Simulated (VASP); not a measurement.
# ScAl7N8 (Cm) in VASP: notebook

The runs below take ScAl7N8 through single point, relaxation of cell and atoms, with PBEsol.

Program: VASP 6.6.1. These are calculated values, not measurements. Logs are shortened: lines on timing, memory, paths and dates and some standing lists are left out, and cuts for length are marked.

## (1) The cell of the first run

The structure is monoclinic, space group Cm (No. 8). Conventional cell: a = 10.043 Å, b = 6.333 Å, c = 7.437 Å, α = 90.00°, β = 132.48°, γ = 90.00°. Within 2.5 Å of Sc (site symmetry m) lie 4 N at 1.92 Å. Al (site symmetry 1) has 4 N at 1.92 Å within 2.5 Å. Al (site symmetry m) has 4 N at 1.92 Å within 2.5 Å. Within 2.5 Å of Al (site symmetry 1) lie 4 N at 1.92 Å. Within 2.5 Å of Al (site symmetry m) lie 4 N at 1.92 Å. Within 2.5 Å of Al (site symmetry m) lie 4 N at 1.92 Å. Within 2.5 Å of N (site symmetry m) lie 1 Sc at 1.92 Å and 3 Al at 1.92 Å. N (site symmetry m) has 4 Al at 1.92 Å within 2.5 Å.

## (2) Single point, PBEsol

INCAR reads:

```
SYSTEM = ScAl7N8
ALGO = Normal ; EDIFF = 1E-6
ENCUT = 520 ; GGA = PS
ISIF = 2 ; ISMEAR = 0
LASPH = .TRUE. ; LCHARG = .FALSE.
LREAL = Auto ; LWAVE = .FALSE.
NBANDS = 50 ; NELM = 60
PREC = Accurate ; SIGMA = 0.1
```

KPOINTS reads:

```
k-points
0
G
  4 4 4
  0 0 0
```

POSCAR reads:

```
ScAl7N8
1.0
    3.1667500000      0.0000000000      5.0217500000
    3.1667500000      0.0000000000     -5.0217500000
   -3.1667500000      5.4849718949      0.0000000000
Sc Al N
1 7 8
Direct
    0.1666666700      0.1666666700      0.3333333300
    0.1666666700      0.1666666700      0.8333333300
    0.6666666700      0.6666666700      0.3333333300
    0.6666666700      0.6666666700      0.8333333300
    0.0833333300      0.5833333300      0.1666666700
    0.5833333300      0.0833333300      0.1666666700
    0.0833333300      0.5833333300      0.6666666700
    0.5833333300      0.0833333300      0.6666666700
    0.3576666700      0.9756666700      0.3333333300
    0.8576666700      0.4756666700      0.3333333300
    0.3576666700      0.9756666700      0.8333333300
    0.8576666700      0.4756666700      0.8333333300
    0.2743333300      0.3923333300      0.1666666700
    0.2743333300      0.3923333300      0.6666666700
    0.7743333300      0.8923333300      0.1666666700
    0.7743333300      0.8923333300      0.6666666700
```

Potentials or basis: VASP PAW PBE potentials, release 64 (Sc_sv, Al, N).

Launch:

```
$ cat potpaw_PBE.64/Sc_sv/POTCAR potpaw_PBE.64/Al/POTCAR potpaw_PBE.64/N/POTCAR > POTCAR
$ mpirun -np 1 vasp_std > vasp.out
```

OUTCAR:

```text
SYSTEM = ScAl7N8
   EDIFF = 1E-6
   ENCUT = 520
   GGA = PS
   ISIF = 2
   ISMEAR = 0
   LASPH = .TRUE.
   LREAL = Auto
   NELM = 60
   PREC = Accurate

 ion  position               nearest neighbor table
   1  0.167  0.167  0.333-   9 1.92  13 1.92  15 1.92  14 1.92   5 3.11   6 3.11   5 3.11   6 3.11
                             7 3.11   8 3.11   3 3.17   3 3.17   2 3.17   4 3.17   2 3.17   4 3.17
   2  0.167  0.167  0.833-  11 1.92  14 1.92  16 1.92  13 1.92   7 3.11   8 3.11   7 3.11   8 3.11
                             5 3.11   6 3.11   4 3.17   4 3.17   3 3.17   1 3.17   1 3.17   3 3.17
   3  0.667  0.667  0.333-  10 1.92  15 1.92  13 1.92  16 1.92   5 3.11   6 3.11   6 3.11   5 3.11
                             7 3.11   8 3.11   1 3.17   1 3.17   2 3.17   4 3.17   4 3.17   2 3.17
   4  0.667  0.667  0.833-  12 1.92  16 1.92  14 1.92  15 1.92   7 3.11   8 3.11   8 3.11   7 3.11
                             5 3.11   6 3.11   2 3.17   2 3.17   1 3.17   3 3.17   3 3.17   1 3.17
   5  0.083  0.583  0.167-  13 1.92  10 1.92   9 1.92  12 1.92   1 3.11   3 3.11   3 3.11   1 3.11
                             2 3.11   4 3.11   6 3.17   6 3.17   8 3.17   7 3.17   7 3.17   8 3.17
   6  0.583  0.083  0.167-  15 1.92   9 1.92  10 1.92  11 1.92   1 3.11   3 3.11   1 3.11   3 3.11
                             2 3.11   4 3.11   5 3.17   5 3.17   8 3.17   8 3.17   7 3.17   7 3.17
   7  0.083  0.583  0.667-  14 1.92  12 1.92  11 1.92  10 1.92   2 3.11   4 3.11   4 3.11   2 3.11
                             3 3.11   1 3.11   8 3.17   8 3.17   5 3.17   5 3.17   6 3.17   6 3.17
   8  0.583  0.083  0.667-  16 1.92  11 1.92  12 1.92   9 1.92   2 3.11   4 3.11   2 3.11   4 3.11
                             3 3.11   1 3.11   7 3.17   7 3.17   5 3.17   6 3.17   6 3.17   5 3.17
   9  0.358  0.976  0.333-   1 1.92   6 1.92   5 1.92   8 1.92
  10  0.858  0.476  0.333-   3 1.92   5 1.92   6 1.92   7 1.92
  11  0.358  0.976  0.833-   2 1.92   8 1.92   7 1.92   6 1.92
  12  0.858  0.476  0.833-   4 1.92   7 1.92   8 1.92   5 1.92
  13  0.274  0.392  0.167-   5 1.92   1 1.92   3 1.92   2 1.92
  14  0.274  0.392  0.667-   7 1.92   2 1.92   4 1.92   1 1.92
  15  0.774  0.892  0.167-   6 1.92   3 1.92   1 1.92   4 1.92
  16  0.774  0.892  0.667-   8 1.92   4 1.92   2 1.92   3 1.92

  LATTYP: Found a face centered orthorhombic cell.
 ALAT       =     6.3335000000
 B/A-ratio  =     1.5857740586
 C/A-ratio  =     1.7320508076

  Lattice vectors:

 A1 = (   0.0000000000,   5.4849718949,  -5.0217500000)
 A2 = (   3.1667500000,   5.4849718949,   0.0000000000)
 A3 = (   3.1667500000,   0.0000000000,  -5.0217500000)

Analysis of symmetry for initial positions (statically):
=====================================================================
 Subroutine PRICEL returns:
 Original cell was already a primitive cell.

 Routine SETGRP: Setting up the symmetry group for a
 face centered orthorhombic supercell.

 Subroutine GETGRP returns: Found  2 space group operations
 (whereof  2 operations were pure point group operations)
 out of a pool of  8 trial point group operations.

The static configuration has the point symmetry C_1h.

Analysis of symmetry for dynamics (positions and initial velocities):
=====================================================================
 Subroutine PRICEL returns:
 Original cell was already a primitive cell.

 Routine SETGRP: Setting up the symmetry group for a
 face centered orthorhombic supercell.

 Subroutine GETGRP returns: Found  2 space group operations
 (whereof  2 operations were pure point group operations)
 out of a pool of  8 trial point group operations.

The dynamic configuration has the point symmetry C_1h.

 Subroutine INISYM returns: Found  2 space group operations
 (whereof  2 operations are pure point group operations),
 and found     1 'primitive' translations

----------------------------------------------------------------------------------------

                                     Primitive cell

  volume of cell :     174.4509

  direct lattice vectors                    reciprocal lattice vectors
     3.166750000  0.000000000  5.021750000     0.157890582  0.091158170  0.099566884
     3.166750000  0.000000000 -5.021750000     0.157890582  0.091158170 -0.099566884
    -3.166750000  5.484971895  0.000000000     0.000000000  0.182316340  0.000000000

  length of vectors
     5.936857639  5.936857639  6.333500000     0.207732550  0.207732550  0.182316340

  position of ions in fractional coordinates (direct lattice)
     0.166666670  0.166666670  0.333333330
     0.166666670  0.166666670  0.833333330
     0.666666670  0.666666670  0.333333330
     0.666666670  0.666666670  0.833333330
     0.083333330  0.583333330  0.166666670
[... 43 lines left out ...]
     0.039472645  0.022789542 -0.024891721    -0.000000000  0.250000000  0.000000000
     0.000000000  0.045579085  0.000000000     0.000000000  0.000000000  0.250000000

  Length of vectors
     0.051933137  0.051933137  0.045579085

  Shift w.r.t. Gamma in fractional coordinates (k-lattice)
     0.000000000  0.000000000  0.000000000

 Subroutine IBZKPT returns following result:
 ===========================================

 Found     24 irreducible k-points:

 Following reciprocal coordinates:
            Coordinates               Weight
  0.000000  0.000000  0.000000      1.000000
  0.250000  0.000000  0.000000      4.000000
  0.000000 -0.250000  0.000000      4.000000
  0.500000  0.000000  0.000000      2.000000
  0.000000  0.500000  0.000000      2.000000
  0.250000  0.250000  0.000000      4.000000
[... 16 lines left out ...]
 -0.250000  0.250000  0.500000      2.000000
  0.500000  0.500000  0.500000      1.000000
   k-points           NKPTS =     24   k-points in BZ     NKDIM =     24   number of bands    NBANDS=     50
   number of dos      NEDOS =    301   number of ions     NIONS =     16
   total plane-waves  NPLWV = 110592
   dimension x,y,z NGX =    48 NGY =   48 NGZ =   48
   dimension x,y,z NGXF=    96 NGYF=   96 NGZF=   96
   ions per type =               1   7   8
   NGX,Y,Z   is equivalent  to a cutoff of  13.44, 13.44, 12.60 a.u.
   NGXF,Y,Z  is equivalent  to a cutoff of  26.88, 26.88, 25.20 a.u.
 SYSTEM =  ScAl7N8
   PREC   = accura    normal or accurate (medium, high low for compatibility)
   ISTART =      0    job   : 0-new  1-cont  2-samecut
   ICHARG =      2    charge: 1-file 2-atom 10-const
   ISPIN  =      1    spin polarized calculation?
   LNONCOLLINEAR =      F non collinear calculations
   LSORBIT =      F    spin-orbit coupling
   LASPH  =      T    aspherical Exc in radial PAW
   ENCUT  =  520.0 eV  38.22 Ry    6.18 a.u.  11.04 11.04 11.78*2*pi/ulx,y,z
   NELM   =     60;   NELMIN=  2; NELMDL= -5     # of ELM steps
   EDIFF  = 0.1E-05   stopping-criterion for ELM
   LREAL  =      T    real-space projection
   EDIFFG = 0.1E-04   stopping-criterion for IOM
   NSW    =      0    number of steps for IOM
   IBRION =     -1    ionic relax: 0-MD 1-quasi-New 2-CG
   NFREE  =      0    steps in history (QN), initial steepest desc. (CG)
   ISIF   =      2    stress and relaxation
   ISYM   =      2    0-nonsym 1-usesym 2-fastsym
   POTIM  = 0.5000    time-step for ionic-motion
   TEBEG  =    0.0;   TEEND  =   0.0 temperature during run
   PSTRESS=    0.0 pullay stress
   NELECT =      72.0000    total number of electrons
   NUPDOWN=      -1.0000    fix difference up-down
   EMIN   =  10.00;   EMAX   =-10.00  energy-range for DOS
   EFERMI =   0.00;   METHOD = LEGACY
   ISMEAR =     0;   SIGMA  =   0.10  broadening in eV -4-tet -1-fermi 0-gaus
   EFERMI_NEDOS =   21; number of points for ismear=-14 and -15
   IALGO  =     38    algorithm
   IMIX   =      4    mixing-type and parameters
     AMIX     =   0.40;   BMIX     =  1.00
     AMIX_MAG =   1.60;   BMIX_MAG =  1.00
  volume/ion in A,a.u.               =      10.90        73.58
  Fermi-wavevector in a.u.,A,eV,Ry     =   1.218881  2.303351 20.213773  1.485670
  Thomas-Fermi vector in A             =   2.354152
   LORBIT       =      0    0 simple, 1 ext, 2 COOP (PROOUT), +10 PAW based schemes
   GGA     = PS    functional components
   LHFCALC =     F    Hartree Fock is set to
   AEXX    =    0.0000 exact exchange contribution
   IVDW    =     0    specifies the selected vdW correction
   LEPSILON=     F    determine dielectric tensor
   LRPA    =     F    only Hartree local field effects (RPA)
 non-spin polarized calculation
 Gauss-broadening in eV      SIGMA  =   0.10
  energy-cutoff  :      520.00
  volume of cell :      174.45
 maximum number of plane-waves:      4742
 NGX is ok and might be reduce to    48

 number of electron      71.9999996 magnetization

 Free energy of the ion-electron system (eV)
  ---------------------------------------------------
  ext. energy  EPLUGINS =         0.00000000
  ---------------------------------------------------
  free energy    TOTEN  =      -126.85330702 eV

  energy without entropy =     -126.85330702  energy(sigma->0) =     -126.85330702

 E-fermi :   5.8967     XC(G=0): -11.0591

 val. band max:        5.3413555448   @ k =   0.0000   0.5000   0.0000
 cond. band min:       9.3330778108   @ k =   0.0000   0.0000   0.0000
 fundamental gap:      3.9917222660
 Fermi energy:         5.8966720281

 k-point     1 :       0.0000    0.0000    0.0000
  band No.  band energies     occupation
      1     -39.9084      2.00000
      2     -19.0376      2.00000
      3     -19.0295      2.00000
      4     -19.0291      2.00000
      5      -9.2215      2.00000
      6      -7.4603      2.00000
[... 1213 lines left out ...]
     47      13.0154      0.00000
     48      14.0260      0.00000
 [bands above 48 left out]

------------------------ aborting loop because EDIFF is reached ----------------------------------------

  FORCE on cell =-STRESS in cart. coord.  units (eV):
  Direction    XX          YY          ZZ          XY          YZ          ZX
  --------------------------------------------------------------------------------------
  -------------------------------------------------------------------------------------
  Total        1.1203819      1.1577205      2.9497489      0.0000000     -0.0025104      0.0000000
  in kB       10.2897158     10.6326382     27.0908331      0.0000000     -0.0230561      0.0000000
  external PRESSURE =      16.0043957 kB  Pullay stress =       0.0000000 kB

 VOLUME and BASIS-vectors are now :
 -----------------------------------------------------------------------------
  energy-cutoff  :      520.00
  volume of cell :      174.45
      direct lattice vectors                 reciprocal lattice vectors
     3.166750000  0.000000000  5.021750000     0.157890582  0.091158170  0.099566884
     3.166750000  0.000000000 -5.021750000     0.157890582  0.091158170 -0.099566884
    -3.166750000  5.484971895  0.000000000     0.000000000  0.182316340  0.000000000

 POSITION                                       TOTAL-FORCE (eV/Angst)
 -----------------------------------------------------------------------------------
      0.00000      1.82832      0.00000        -0.000000     -0.019443     -0.611098
     -1.58337      4.57081      0.00000         0.209709      0.127385     -0.214502
      3.16675      1.82832      0.00000        -0.000000     -0.248206     -0.357299
      1.58338      4.57081      0.00000        -0.209709      0.127385     -0.214502
      1.58337      0.91416     -2.51087         0.161507     -0.111535      0.102786
      1.58337      0.91416      2.51087        -0.161507     -0.111535      0.102786
[... 8 lines left out ...]
      4.75012      0.91416     -0.59257        -2.713621     -1.606697     -0.844885
      3.16675      3.65665     -0.59257        -0.000000      0.038686      0.140584
 -----------------------------------------------------------------------------------
    total drift:                               -0.000042     -0.000186     -0.011322

  FREE ENERGIE OF THE ION-ELECTRON SYSTEM (eV)
  ---------------------------------------------------
  free  energy   TOTEN  =      -126.8533070176 eV

  energy  without entropy=     -126.8533070176  energy(sigma->0) =     -126.85330702
```

Run time: 3.7 min. Hardware: 1 thread of Intel Xeon 6975P-C (Granite Rapids), shared host; peak memory 0.38 GiB.

What came out:

| Item | Value |
| --- | --- |
| Free energy | -126.8533 eV |
| Pressure | 1.6 GPa |
| Largest force | 3.340 eV/Å |
| Band gap on the k mesh | 3.99 eV (least direct gap 4.02 eV) |

Forces in eV/Å, atoms in the order of the input:
```
Sc   0.000 -0.019 -0.611
Al   0.210  0.127 -0.215
Al   0.000 -0.248 -0.357
Al  -0.210  0.127 -0.215
Al   0.162 -0.112  0.103
Al  -0.162 -0.112  0.103
Al   0.000  0.208  0.017
Al   0.000  0.016  0.012
N    0.000  0.054  3.339
N    0.000  0.023  0.183
N    0.018 -0.033  0.049
N   -0.018 -0.033  0.049
N    2.714 -1.607 -0.845
N    0.000  3.177 -0.907
N   -2.714 -1.607 -0.845
N    0.000  0.039  0.141
```

Stress tensor (GPa, compression positive):
```
1.03 0.00 0.00
0.00 1.06 0.00
0.00 0.00 2.71
```

Levels at points of the mesh, in eV from the valence-band top:
```tsv
k point	band 33	band 34	band 35	band 36	band 37	band 38	band 39	band 40
(0.00, 0.00, 0.00)	-0.34	-0.21	-0.18	-0.03	3.99	5.03	5.08	5.17
(0.50, 0.00, 0.00)	-0.57	-0.50	-0.27	-0.07	5.39	5.44	5.65	5.99
(0.00, 0.50, 0.00)	-0.60	-0.50	-0.14	0.00	5.32	5.40	5.76	5.85
(0.50, 0.50, 0.00)	-0.56	-0.52	-0.22	-0.14	4.97	5.14	5.23	5.35
(0.00, 0.00, 0.50)	-0.33	-0.25	-0.16	-0.13	5.59	5.74	5.80	5.93
(0.50, 0.50, 0.50)	-0.92	-0.56	-0.28	-0.07	5.18	5.35	5.51	6.00
```

Caveat: the PAW data sets were made with another functional, which shifts forces and pressure a little. A k mesh can miss the band edges.

## (3) Single point, PBEsol

INCAR reads:

```
PREC     = Accurate       # precision mode
ENCUT    = 520            # plane-wave cutoff, eV
EDIFF    = 1E-6           # SCF threshold, eV
ISMEAR   = 0              # smearing method
SIGMA    = 0.1            # smearing width, eV
LREAL    = Auto         
LASPH    = True           # aspherical terms in the spheres
NELM     = 100            # most SCF steps
ALGO     = Normal         # electronic algorithm
ISIF     = 2              # what is computed and relaxed
LWAVE    = False          # write WAVECAR
LCHARG   = False          # write CHGCAR
GGA      = PS             # functional
NBANDS   = 50             # bands
```

KPOINTS reads:

```
regular mesh
0
Gamma
  4 4 4
```

POSCAR reads:

```
ScAl7N8
1.0
    3.1655785016     -0.0037813423      5.0136209181
    3.1655785016      0.0037813423     -5.0136209181
   -3.1655785016      5.4913626277     -0.0041301451
Sc Al N
1 7 8
Direct
    0.1637290283      0.1720006620      0.3357296904
    0.1691336597      0.1704369300      0.8340134777
    0.6651685114      0.6654731126      0.3306416240
    0.6635765477      0.6648798180      0.8340134777
    0.0841752747      0.5833332518      0.1631735015
    0.5798402497      0.0789982267      0.1631735015
    0.0817516543      0.5894862338      0.6712378880
    0.5872544141      0.0809702826      0.6682246967
    0.3692689588      0.9662531122      0.3355220710
    0.8609576660      0.4716078182      0.3325654842
    0.3586284616      0.9785701420      0.8325482123
    0.8539780703      0.4739197507      0.8325482123
    0.2805652639      0.4026004552      0.1560147979
    0.2781146618      0.4090125018      0.6871271636
    0.7534143426      0.8754495340      0.1560147979
    0.7784432351      0.8890081685      0.6674514036
```

Potentials or basis: VASP PAW PBE potentials, release 64 (Sc_sv, Al, N).

Launch:

```
$ cat potpaw_PBE.64/Sc_sv/POTCAR potpaw_PBE.64/Al/POTCAR potpaw_PBE.64/N/POTCAR > POTCAR
$ mpirun -np 1 vasp_std > vasp.out
```

It took 4.1 min on 1 thread of Intel Xeon 6975P-C (Granite Rapids), shared host; peak memory 0.38 GiB.

Results (log left out):

* Free energy: -127.5863 eV
* Pressure: 0.1 GPa
* Largest force: 0.050 eV/Å
* Band gap on the k mesh: 3.94 eV

Forces on the atoms (eV/Å):
```
Sc   0.000  0.008 -0.008
Al  -0.001 -0.006  0.008
Al   0.000  0.004  0.001
Al   0.001 -0.006  0.008
Al  -0.011  0.005 -0.002
Al   0.011  0.005 -0.002
Al   0.000 -0.012 -0.001
Al   0.000  0.001  0.008
N    0.000 -0.002  0.034
N    0.000  0.000 -0.012
N   -0.004  0.000  0.000
N    0.004  0.000  0.000
N    0.044 -0.020 -0.014
N    0.000  0.046 -0.011
N   -0.044 -0.020 -0.014
N    0.000 -0.003  0.002
```

Levels at points of the mesh, in eV from the valence-band top:
```tsv
k point	band 32	band 33	band 34	band 35	band 36	band 37	band 38	band 39	band 40	band 41
(0.00, 0.00, 0.00)	-0.43	-0.34	-0.31	-0.28	0.00	3.94	4.60	4.74	4.81	5.08
(0.50, 0.00, 0.00)	-0.67	-0.65	-0.56	-0.31	-0.09	4.86	4.98	5.25	5.58	5.85
(0.00, 0.50, 0.00)	-0.72	-0.65	-0.55	-0.20	-0.03	4.84	4.90	5.22	5.50	5.68
(0.50, 0.50, 0.00)	-0.68	-0.66	-0.61	-0.29	-0.19	4.68	4.69	4.85	5.00	5.01
(0.00, 0.00, 0.50)	-0.49	-0.32	-0.31	-0.18	-0.12	5.05	5.14	5.16	5.48	5.78
(0.50, 0.50, 0.50)	-1.10	-1.02	-0.56	-0.32	-0.12	4.72	4.85	5.04	5.64	5.65
```

Caveat: the PAW data sets were made with another functional, which shifts forces and pressure a little. A k mesh can miss the band edges.

[end of part 1 of 2]
